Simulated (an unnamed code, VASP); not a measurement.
## Two plane-wave programs on HfS2

```
CELL_PARAMETERS angstrom
0.00000 6.36766 0.00000
-5.51456 -3.18383 0.00000
0.00000 0.00000 21.48000
ATOMIC_POSITIONS crystal
S 0.66667 0.66667 0.35021
S 0.33341 0.00005 0.35021
S 0.00002 0.33340 0.35021
S 0.33331 0.33335 0.48171
S 0.00007 0.66676 0.48171
S 0.66672 0.00000 0.48171
Hf 0.33336 0.66670 0.41568
Hf 0.00003 0.00004 0.41565
Hf 0.66670 0.33337 0.41566
```

Alike in both runs: task single point; functional PBEsol; k mesh 6 × 6 × 1; occupations gaussian, width 0.04 eV; no spin polarisation.

|  | VASP | unnamed code |
| --- | --- | --- |
| version | VASP 6.6.1 | unnamed code |
| potentials or method | VASP PAW PBE potentials, release 64 (S, Hf_pv), cutoff 400 eV | scalar-relativistic, plane waves, PAW |
| valence electrons in the cell | 66 | 114 |

VASP gave:

* gap on the k mesh at the Fermi level (eV): 1.38
* least direct gap on the mesh (eV): 1.80
* rms of the force components (eV/Å): 0.060

Q: What did the unnamed code give for the same quantities?

A: gap on the k mesh at the Fermi level (eV): 1.36; least direct gap on the mesh (eV): 1.80; rms of the force components (eV/Å): 0.046.

VASP's potentials were made for PBE, not for PBEsol, and the unnamed code warns of the same on its side. The functional is the same, so the differences come from potentials, cutoffs and numerics. VASP's potentials hold 66 valence electrons a cell and the unnamed code's 114, so a difference there can come from the potentials and not from the codes. The unnamed code's warnings: structure snapped to symmetry, xc potential rough in thin density.

Spin-orbit coupling is off throughout.

How long it took:

- unnamed code: 31 s of wall time on 4 threads of an AMD EPYC 7R43 (Zen 3), started by `dft run input.yaml --threads 4 --pin off --max-ram 12288MiB --backend cpu --events-out ev --progress --plain --runs-dir out`.

Each run was timed once on a host shared with other jobs, which can slow it. A run may also have computed things that aren't shown. The unnamed code was a development build.
